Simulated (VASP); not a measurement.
## CaCrC4N4: single point with PBE

Crystal: CaCrC4N4.

```
CELL_PARAMETERS angstrom
6.54916 0.00000 0.00000
0.00000 6.54916 0.00000
0.00000 0.00000 6.54916
ATOMIC_POSITIONS crystal
Ca 0.00000 0.00000 0.00000
Cr 0.50000 0.50000 0.50000
C 0.22045 0.22045 0.22045
C 0.22045 0.77955 0.77955
C 0.77955 0.22045 0.77955
C 0.77955 0.77955 0.22045
N 0.32387 0.32387 0.32387
N 0.32387 0.67613 0.67613
N 0.67613 0.32387 0.67613
N 0.67613 0.67613 0.32387
```

```
Program             : VASP 6.6.1
Task                : single point
Functional          : PBE
Potentials or basis : VASP PAW PBE potentials, release 64 (Ca_sv, Cr_pv, C, N)
Cutoff              : 520 eV
k mesh              : 4 × 4 × 4
Occupations         : gaussian, width 0.1 eV
Spin                : collinear spin, ferromagnetic start
Starting moments    : [0.0, 3.0, 0.0, 0.0, 0.0, 0.0, 0.0, 0.0, 0.0, 0.0] μB
```

```json
{"Pressure": "-1.7 GPa", "Largest force": "1.963 eV/Å", "Band gap on the k mesh": "0.74 eV", "Net moment": "0.00 μB per cell", "Valence electrons inside the program's atomic spheres": "Ca 8.10; Cr 10.64; C 2.56; N 3.90"}
```

Forces on the atoms (eV/Å):
```
Ca   0.000  0.000  0.000
Cr   0.000  0.000  0.000
C   -0.339 -0.339 -0.339
C   -0.339  0.339  0.339
C    0.339 -0.339  0.339
C    0.339  0.339 -0.339
N    1.133  1.133  1.133
N    1.133 -1.133 -1.133
N   -1.133  1.133 -1.133
N   -1.133 -1.133  1.133
```

Levels at points of the mesh, in eV from the valence-band top:
Spin up:
```csv
k point,band 26,band 27,band 28,band 29,band 30,band 31,band 32,band 33
"(0.00, 0.00, 0.00)",-3.75,-3.75,-0.12,-0.12,0.75,0.75,0.75,2.87
"(0.50, 0.00, 0.00)",-3.75,-3.75,-0.09,0.00,0.78,0.83,0.83,2.60
"(0.50, 0.50, 0.00)",-3.80,-3.80,-0.06,0.00,0.74,0.88,0.88,2.83
"(0.50, 0.50, 0.50)",-3.80,-3.80,-0.07,-0.07,0.83,0.83,0.83,3.00
```
Spin down:
```tsv
k point	band 25	band 26	band 27	band 28	band 29	band 30	band 31	band 32	band 33	band 34
(0.00, 0.00, 0.00)	-3.75	-3.75	-3.75	-0.12	-0.12	0.75	0.75	0.75	2.87	2.87
(0.50, 0.00, 0.00)	-3.89	-3.75	-3.75	-0.09	0.00	0.78	0.83	0.83	2.60	2.88
(0.50, 0.50, 0.00)	-3.84	-3.80	-3.80	-0.06	0.00	0.74	0.88	0.88	2.83	2.85
(0.50, 0.50, 0.50)	-3.80	-3.80	-3.80	-0.07	-0.07	0.83	0.83	0.83	3.00	3.00
```

Wall time 3 min on 1 thread of Intel(R) Xeon(R) 6975P-C (Granite Rapids), with other jobs on the host, peak memory 0.56 GiB.

Caveat: the moments typed at the start vanished in this run; forces of over 1 eV/Å act on the atoms, so gaps and moduli don't describe the material at rest. A k mesh can miss the band edges.
